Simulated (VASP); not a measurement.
A run of VASP 6.6.1:

The input INCAR:

```
SYSTEM = LiBr
ALGO = Normal
EDIFF = 1E-6
ENCUT = 750
GGA_COMPAT = .False.
ISIF = 2
ISMEAR = -1
LASPH = .True.
LCHARG = .False.
LREAL = .False.
LWAVE = .False.
NBANDS = 12
NELM = 120
PREC = Accurate
SIGMA = 0.05
```

KPOINTS

```
k-points
0
Gamma
  8 8 8
  0 0 0
```

POSCAR

```
LiBr
1.0
    0.0000000000      2.7688667561      2.7688667561
    2.7688667561      0.0000000000      2.7688667561
    2.7688667561      2.7688667561      0.0000000000
Br Li
1 1
Direct
    0.5000000000      0.5000000000      0.5000000000
    0.0000000000      0.0000000000      0.0000000000
```

Potentials or basis: VASP PAW LDA potentials, release 64 (Br, Li_sv).

Launch:

```bash
$ cat potpaw_LDA.64/Br/POTCAR potpaw_LDA.64/Li_sv/POTCAR > POTCAR
$ mpirun -np 1 vasp_std > vasp.out
```

Hardware: 1 thread of Intel Xeon 8259CL, on a shared host.

**Question.** How long does it take, and how much memory?

**Answer.** Run time: 53 s on 1 thread of Intel Xeon 8259CL, on a shared host, peak memory 0.15 GiB. Counts: scf iterations 11, k points 29.
